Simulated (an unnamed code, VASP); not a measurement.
WC in VASP and in the unnamed code

```
W C
1.0
     2.84993    0.00000    0.00000
     0.00000    5.05832    0.00000
     0.00000    0.00000   19.84084
W C
5 5
Direct
  0.00000 0.97943 0.35845
  0.00000 0.49844 0.42594
  0.00000 0.99829 0.50000
  0.00000 0.49844 0.57406
  0.00000 0.97943 0.64155
  0.50000 0.68965 0.36063
  0.50000 0.16842 0.42576
  0.50000 0.66317 0.50000
  0.50000 0.16842 0.57424
  0.50000 0.68965 0.63937
```

Alike in both runs: functional PBE; k mesh 14 × 8 × 1; occupations methfessel-paxton of order 1, width 0.1 eV; no spin polarisation.

The unnamed code relaxed the structure, and its values are those at the end. VASP's run is a single point on that final structure, the one shown.

|  | VASP | unnamed code |
| --- | --- | --- |
| version | VASP 6.6.1 | unnamed code |
| potentials or method | VASP PAW PBE potentials, release 64 (W_sv, C), cutoff 520 eV | scalar-relativistic, plane waves, PAW |
| valence electrons in the cell | 90 | 90 |

The unnamed code gave:

| Item | Value |
| --- | --- |
| gap on the k mesh at the Fermi level (eV) | none |
| rms of the force components (eV/Å) | 0.001 |

Problem. Which values does VASP return?

Solution. gap on the k mesh at the Fermi level (eV): none; rms of the force components (eV/Å): 0.020.

A gap of «none» marks a metal or a gap that the smearing closes.

Neither program's run includes spin-orbit coupling.

Time and hardware:

- unnamed code: 128 s of wall time on 4 threads of an Intel Xeon 6975P-C (Granite Rapids), started by `dft run input.yaml --threads 4 --pin off --max-ram 10240MiB --backend cpu --events-out ev --progress --plain --runs-dir out`.

Each time is that of a single run on a host shared with other jobs, which can slow it. The unnamed code's time covers its whole relaxation, of 7 steps. The unnamed code was a development build. These times show the scale of the cost.
